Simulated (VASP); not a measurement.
System: SnSe2, a slab with vacuum.

```xyz
3
Lattice="3.7585 0.0000 0.0000 -1.8792 3.2549 0.0000 0.0000 0.0000 30.0650" Properties=species:S:1:pos:R:3 pbc="T T T"
Sn    0.0000    0.0000    9.0000
Se    0.0000    2.1700   10.5976
Se    1.8792    1.0850    7.4024
```

This cell differs from its parent crystal: strain -2.0%.

Base run:

| Property | Result |
| --- | --- |
| Program | VASP 6.6.1 |
| Functional | r2SCAN |
| Potentials or basis | VASP PAW PBE potentials, release 64 (Sn_d, Se) |
| Cutoff | 520 eV |
| k mesh | 12 × 12 × 1 |
| Occupations | gaussian, width 0.01 eV |
| Spin | no spin polarisation |

Its results: band gap on the k mesh 1.06 eV (least direct gap 1.46 eV); largest force 0.018 eV/Å.

**Question.** The run is repeated on the same cell with these changes: functional from r2SCAN to HSE06; cutoff from 520 eV to 400 eV; k mesh from 12 × 12 × 1 to 6 × 6 × 1. What comes out?

**Answer.** Band gap on the k mesh 1.44 eV (least direct gap 1.85 eV); largest force 0.167 eV/Å.

Several settings changed at once.

Caveats: the PAW data sets were made with another functional, which shifts forces and pressure a little; spin-orbit coupling is left out, which moves the levels of the heavy elements.

A k mesh can miss the band edges.

Wall times with 3 atoms in the input: r2SCAN single point, 7.3 min on one MPI rank of AMD EPYC 9R45 (Zen 5); HSE06 single point, 25 min on one MPI rank of AMD EPYC 7R43 (Zen 3). Launch command: `mpirun -np 1 vasp_std > vasp.out`. The times give a sense of scale, and aren't a controlled comparison. The hosts were shared with other jobs.
